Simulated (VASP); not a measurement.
# BaMn2Bi2 (I4/mmm) in VASP: single point with PBE

Aim: the single point of BaMn2Bi2 with PBE.

All numbers are computed with VASP 6.6.1; they aren't measurements. Logs are shortened: lines on timing, memory, paths and dates and some standing lists are left out, and cuts for length are marked.

### Step 1. The cell of the first run

Symmetry: I4/mmm, No. 139, tetragonal system. The conventional cell has a = 4.493 Å, b = 4.493 Å, c = 14.556 Å, α = 90.00°, β = 90.00°, γ = 90.00°. Within 3.9 Å of Bi (site symmetry 4mm) lie 4 Mn at 2.82 Å and 4 Ba at 3.72 Å and 1 Bi at 3.88 Å. Within 4.9 Å of Ba (site symmetry 4/mmm) lie 8 Bi at 3.72 Å and 8 Mn at 4.28 Å and 4 Ba at 4.49 Å. Mn (site symmetry -4m2) has 4 Bi at 2.82 Å and 4 Mn at 3.18 Å within 3.7 Å.

### Step 2. Single point, PBE

The input, INCAR:

```
SYSTEM = BaMn2Bi2
PREC     = Accurate       ! precision mode
ENCUT    = 520            ! plane-wave cutoff, eV
EDIFF    = 1E-6           ! SCF threshold, eV
ISMEAR   = -1             ! smearing method
SIGMA    = 0.05           ! smearing width, eV
LREAL    = .False.        ! projectors in reciprocal space
LASPH    = .True.         ! aspherical terms in the spheres
NELM     = 80             ! most SCF steps
ALGO     = Fast           ! electronic algorithm
ISIF     = 2              ! what is computed and relaxed
LWAVE    = .False.        ! write WAVECAR
LCHARG   = .False.        ! write CHGCAR
GGA      = PE             ! functional
NBANDS   = 41             ! bands
```

The input, KPOINTS:

```
regular mesh
0
Gamma
  8 8 8
  0 0 0
```

The input, POSCAR:

```
BaMn2Bi2
1.0
   -2.2462852742      2.2462852742      7.2781801451
    2.2462852742     -2.2462852742      7.2781801451
    2.2462852742      2.2462852742     -7.2781801451
Bi Ba Mn
2 1 2
Direct
    0.6332120000      0.6332120000      0.0000000000
    0.3667880000      0.3667880000      0.0000000000
    0.0000000000      0.0000000000      0.0000000000
    0.7500000000      0.2500000000      0.5000000000
    0.2500000000      0.7500000000      0.5000000000
```

Potentials or basis: VASP PAW PBE potentials, release 64 (Bi_d, Ba_sv, Mn_pv).

On the command line:

```sh
cat potpaw_PBE.64/Bi_d/POTCAR potpaw_PBE.64/Ba_sv/POTCAR potpaw_PBE.64/Mn_pv/POTCAR > POTCAR
mpirun -np 1 vasp_std > vasp.out
```

OUTCAR:

```text
SYSTEM = BaMn2Bi2
   PREC = Accurate
   ENCUT = 520
   EDIFF = 1E-6
   ISMEAR = -1
   LREAL = .False.
   LASPH = .True.
   NELM = 80
   ISIF = 2
   GGA = PE

 ion  position               nearest neighbor table
   1  0.633  0.633  0.000-   5 2.82   4 2.82   4 2.82   5 2.82   3 3.72   3 3.72   3 3.72   3 3.72
                             2 3.88
   2  0.367  0.367  0.000-   4 2.82   5 2.82   5 2.82   4 2.82   3 3.72   3 3.72   3 3.72   3 3.72
                             1 3.88
   3  0.000  0.000  0.000-   1 3.72   1 3.72   1 3.72   2 3.72   2 3.72   2 3.72   1 3.72   2 3.72

   4  0.750  0.250  0.500-   2 2.82   1 2.82   2 2.82   1 2.82
   5  0.250  0.750  0.500-   2 2.82   1 2.82   2 2.82   1 2.82

  LATTYP: Found a body centered tetragonal cell.
 ALAT       =     4.4925705484
 C/A-ratio  =     3.2400960950

  Lattice vectors:

 A1 = (  -2.2462852742,   2.2462852742,   7.2781801451)
 A2 = (   2.2462852742,  -2.2462852742,   7.2781801451)
 A3 = (   2.2462852742,   2.2462852742,  -7.2781801451)

Analysis of symmetry for initial positions (statically):
=====================================================================
 Subroutine PRICEL returns:
 Original cell was already a primitive cell.

 Routine SETGRP: Setting up the symmetry group for a
 body centered tetragonal supercell.

 Subroutine GETGRP returns: Found 16 space group operations
 (whereof 16 operations were pure point group operations)
 out of a pool of 16 trial point group operations.

The static configuration has the point symmetry D_4h.

Analysis of symmetry for dynamics (positions and initial velocities):
=====================================================================
 Subroutine PRICEL returns:
 Original cell was already a primitive cell.

 Routine SETGRP: Setting up the symmetry group for a
 body centered tetragonal supercell.

 Subroutine GETGRP returns: Found 16 space group operations
 (whereof 16 operations were pure point group operations)
 out of a pool of 16 trial point group operations.

The dynamic configuration has the point symmetry D_4h.

 Subroutine INISYM returns: Found 16 space group operations
 (whereof 16 operations are pure point group operations),
 and found     1 'primitive' translations

----------------------------------------------------------------------------------------

                                     Primitive cell

  volume of cell :     146.8969

  direct lattice vectors                    reciprocal lattice vectors
    -2.246285274  2.246285274  7.278180145     0.000000000  0.222589715  0.068698492
     2.246285274 -2.246285274  7.278180145     0.222589715  0.000000000  0.068698492
     2.246285274  2.246285274 -7.278180145     0.222589715  0.222589715  0.000000000

  length of vectors
     7.941253131  7.941253131  7.941253131     0.232949918  0.232949918  0.314789394

  position of ions in fractional coordinates (direct lattice)
     0.633212000  0.633212000  0.000000000
     0.366788000  0.366788000  0.000000000
     0.000000000  0.000000000  0.000000000
     0.750000000  0.250000000  0.500000000
     0.250000000  0.750000000  0.500000000

  ion indices of the primitive-cell ions
   primitive index   ion index
                 1           1
                 2           2
                 3           3
                 4           4
                 5           5

----------------------------------------------------------------------------------------

 KPOINTS: regular mesh

Automatic generation of k-mesh.
 Grid dimensions read from file:
 generate k-points for:    8    8    8

 Generating k-lattice:

  Cartesian coordinates                     Fractional coordinates (reciprocal lattice)
     0.000000000  0.027823714  0.008587311     0.125000000  0.000000000  0.000000000
     0.027823714  0.000000000  0.008587311     0.000000000  0.125000000  0.000000000
     0.027823714  0.027823714  0.000000000     0.000000000  0.000000000  0.125000000

  Length of vectors
     0.029118740  0.029118740  0.039348674

  Shift w.r.t. Gamma in fractional coordinates (k-lattice)
     0.000000000  0.000000000  0.000000000

 Subroutine IBZKPT returns following result:
 ===========================================

 Found     59 irreducible k-points:

 Following reciprocal coordinates:
            Coordinates               Weight
  0.000000  0.000000  0.000000      1.000000
  0.125000  0.000000  0.000000      8.000000
  0.250000  0.000000  0.000000      8.000000
  0.375000  0.000000 -0.000000      8.000000
  0.500000  0.000000  0.000000      4.000000
  0.125000  0.125000  0.000000      8.000000
[... 16 lines left out ...]
  0.250000  0.125000  0.125000     16.000000
  0.375000  0.125000  0.125000      8.000000
 [... further k-points ...]
   k-points           NKPTS =     59   k-points in BZ     NKDIM =     59   number of bands    NBANDS=     41
   number of dos      NEDOS =    301   number of ions     NIONS =      5
   total plane-waves  NPLWV = 216000
   dimension x,y,z NGX =    60 NGY =   60 NGZ =   60
   dimension x,y,z NGXF=   120 NGYF=  120 NGZF=  120
   ions per type =               2   1   2
   NGX,Y,Z   is equivalent  to a cutoff of  12.56, 12.56, 12.56 a.u.
   NGXF,Y,Z  is equivalent  to a cutoff of  25.12, 25.12, 25.12 a.u.
 SYSTEM =  BaMn2Bi2
   PREC   = accura    normal or accurate (medium, high low for compatibility)
   ISTART =      0    job   : 0-new  1-cont  2-samecut
   ICHARG =      2    charge: 1-file 2-atom 10-const
   ISPIN  =      1    spin polarized calculation?
   LNONCOLLINEAR =      F non collinear calculations
   LSORBIT =      F    spin-orbit coupling
   LASPH  =      T    aspherical Exc in radial PAW
   ENCUT  =  520.0 eV  38.22 Ry    6.18 a.u.  14.77 14.77 14.77*2*pi/ulx,y,z
   NELM   =     80;   NELMIN=  2; NELMDL= -5     # of ELM steps
   EDIFF  = 0.1E-05   stopping-criterion for ELM
   LREAL  =      F    real-space projection
   EDIFFG = 0.1E-04   stopping-criterion for IOM
   NSW    =      0    number of steps for IOM
   IBRION =     -1    ionic relax: 0-MD 1-quasi-New 2-CG
   NFREE  =      0    steps in history (QN), initial steepest desc. (CG)
   ISIF   =      2    stress and relaxation
   ISYM   =      2    0-nonsym 1-usesym 2-fastsym
   POTIM  = 0.5000    time-step for ionic-motion
   TEBEG  =    0.0;   TEEND  =   0.0 temperature during run
   PSTRESS=    0.0 pullay stress
   NELECT =      66.0000    total number of electrons
   NUPDOWN=      -1.0000    fix difference up-down
   EMIN   =  10.00;   EMAX   =-10.00  energy-range for DOS
   EFERMI =   0.00;   METHOD = LEGACY
   ISMEAR =    -1;   SIGMA  =   0.05  broadening in eV -4-tet -1-fermi 0-gaus
   EFERMI_NEDOS =   21; number of points for ismear=-14 and -15
   IALGO  =     68    algorithm
   IMIX   =      4    mixing-type and parameters
     AMIX     =   0.40;   BMIX     =  1.00
     AMIX_MAG =   1.60;   BMIX_MAG =  1.00
  volume/ion in A,a.u.               =      29.38       198.26
  Fermi-wavevector in a.u.,A,eV,Ry     =   1.253868  2.369468 21.390887  1.572186
  Thomas-Fermi vector in A             =   2.387701
   LORBIT       =      0    0 simple, 1 ext, 2 COOP (PROOUT), +10 PAW based schemes
   GGA     = PE    functional components
   LHFCALC =     F    Hartree Fock is set to
   AEXX    =    0.0000 exact exchange contribution
   IVDW    =     0    specifies the selected vdW correction
   LEPSILON=     F    determine dielectric tensor
   LRPA    =     F    only Hartree local field effects (RPA)
 non-spin polarized calculation
 RMM-DIIS sequential band-by-band and
  energy-cutoff  :      520.00
  volume of cell :      146.90
 maximum number of plane-waves:      3988
   NGX = 29   NGY = 29   NGZ = 29

 number of electron      65.9999981 magnetization

 Free energy of the ion-electron system (eV)
  ---------------------------------------------------
  ext. energy  EPLUGINS =         0.00000000
  ---------------------------------------------------
  free energy    TOTEN  =       -25.67042383 eV

  energy without entropy =      -25.55929782  energy(sigma->0) =      -25.61486082

 E-fermi :   5.2407     XC(G=0):  -9.7105

 val. band max:        5.2391521720   @ k =   0.2500   0.2500   0.0000
 cond. band min:       5.2407603570   @ k =  -0.3750  -0.3750   0.1250
 fundamental gap:      0.0016081850
 Fermi energy:         5.2407457537

 k-point     1 :       0.0000    0.0000    0.0000
  band No.  band energies     occupation
      1     -42.3577      2.00000
      2     -42.3577      2.00000
      3     -42.3315      2.00000
      4     -42.3315      2.00000
      5     -42.2486      2.00000
      6     -42.2434      2.00000
[... 33 lines left out ...]
     40       7.2283      0.00000
     41       8.4225      0.00000

 k-point     2 :       0.1250    0.0000    0.0000
  band No.  band energies     occupation
      1     -42.3568      2.00000
      2     -42.3567      2.00000
      3     -42.3326      2.00000
      4     -42.3325      2.00000
      5     -42.2484      2.00000
      6     -42.2435      2.00000
[... 33 lines left out ...]
     40       7.8603      0.00000
     41       9.2593      0.00000

 k-point     3 :       0.2500    0.0000    0.0000
  band No.  band energies     occupation
      1     -42.3540      2.00000
      2     -42.3539      2.00000
      3     -42.3355      2.00000
      4     -42.3354      2.00000
      5     -42.2478      2.00000
      6     -42.2441      2.00000
[... 33 lines left out ...]
     40       7.9333      0.00000
     41       8.4834      0.00000

 k-point     4 :       0.3750    0.0000   -0.0000
  band No.  band energies     occupation
      1     -42.3499      2.00000
      2     -42.3496      2.00000
      3     -42.3399      2.00000
      4     -42.3396      2.00000
      5     -42.2469      2.00000
      6     -42.2449      2.00000
[... 825 lines left out ...]
     40       7.9070      0.00000
     41       8.1884      0.00000

 k-point    23 :       0.2500    0.1250    0.1250
  band No.  band energies     occupation
      1     -42.3586      2.00000
      2     -42.3515      2.00000
      3     -42.3381      2.00000
      4     -42.3310      2.00000
      5     -42.2466      2.00000
      6     -42.2452      2.00000
[... 33 lines left out ...]
     40       7.9766      0.00000
     41       8.4658      0.00000

 k-point    24 :       0.3750    0.1250    0.1250
  band No.  band energies     occupation
      1     -42.3559      2.00000
      2     -42.3559      2.00000
      3     -42.3338      2.00000
      4     -42.3338      2.00000
      5     -42.2459      2.00000
      6     -42.2459      2.00000
[... 33 lines left out ...]
     40       7.9056      0.00000
     41       8.3764      0.00000

 [... further k-points ...]

------------------------ aborting loop because EDIFF is reached ----------------------------------------

  FORCE on cell =-STRESS in cart. coord.  units (eV):
  Direction    XX          YY          ZZ          XY          YZ          ZX
  --------------------------------------------------------------------------------------
  -------------------------------------------------------------------------------------
  Total       -7.3796398     -7.3796398     -6.3937163      0.0000000     -0.0000000      0.0000000
  in kB      -80.4883699    -80.4883699    -69.7350846      0.0000000     -0.0000000      0.0000000
  external PRESSURE =     -76.9039415 kB  Pullay stress =       0.0000000 kB

 VOLUME and BASIS-vectors are now :
 -----------------------------------------------------------------------------
  energy-cutoff  :      520.00
  volume of cell :      146.90
      direct lattice vectors                 reciprocal lattice vectors
    -2.246285274  2.246285274  7.278180145     0.000000000  0.222589715  0.068698492
     2.246285274 -2.246285274  7.278180145     0.222589715  0.000000000  0.068698492
     2.246285274  2.246285274 -7.278180145     0.222589715  0.222589715  0.000000000

 POSITION                                       TOTAL-FORCE (eV/Angst)
 -----------------------------------------------------------------------------------
      0.00000      0.00000      9.21726         0.000000      0.000000      1.430697
      0.00000      0.00000      5.33910        -0.000000     -0.000000     -1.430697
      0.00000      0.00000      0.00000         0.000000      0.000000      0.000000
      0.00000      2.24629      3.63909         0.000000      0.000000      0.000000
      2.24629      0.00000      3.63909         0.000000      0.000000      0.000000
 -----------------------------------------------------------------------------------
    total drift:                               -0.000000     -0.000000      0.000000

  FREE ENERGIE OF THE ION-ELECTRON SYSTEM (eV)
  ---------------------------------------------------
  free  energy   TOTEN  =       -25.6704238256 eV

  energy  without entropy=      -25.5592978244  energy(sigma->0) =      -25.61486082
```

Run time: 72 min. Hardware: 1 thread of AMD EPYC, shared host; peak memory 0.69 GiB.

Results:

```yaml
Free_energy: -25.6704 eV
Pressure: -7.7 GPa
Largest_force: 1.431 eV/Å
Band_gap_on_the_k_mesh: zero (bands 33 and 34 overlap by 0.50 eV)
```

Forces on the atoms (eV/Å):
```
Bi   0.000  0.000  1.431
Bi   0.000  0.000 -1.431
Ba   0.000  0.000  0.000
Mn   0.000  0.000  0.000
Mn   0.000  0.000  0.000
```

Stress tensor (GPa, compression positive):
```
-8.05  0.00  0.00
 0.00 -8.05  0.00
 0.00  0.00 -6.97
```

Levels at points of the mesh, in eV from the Fermi level:
| k point | band 30 | band 31 | band 32 | band 33 | band 34 | band 35 | band 36 | band 37 |
| --- | --- | --- | --- | --- | --- | --- | --- | --- |
| (0.00, 0.00, 0.00) | -0.48 | -0.22 | 0.21 | 0.21 | 0.27 | 0.35 | 0.69 | 1.36 |
| (0.50, 0.00, 0.00) | -0.45 | -0.42 | -0.37 | -0.22 | -0.22 | 0.36 | 0.69 | 0.84 |
| (0.50, 0.50, 0.00) | -0.83 | -0.79 | -0.68 | -0.16 | -0.07 | 0.10 | 0.10 | 0.78 |
| (0.50, 0.50, 0.50) | -0.60 | -0.51 | -0.01 | 0.27 | 0.34 | 0.34 | 0.69 | 0.83 |

Caveat: the cell stands under tension; spin-orbit coupling is left out, which moves the levels of the heavy elements; the run has no spin polarisation; forces of over 1 eV/Å act on the atoms, so gaps and moduli don't describe the material at rest. Spin polarisation is off, so any magnetic state and its effect on volume and gap are missing.
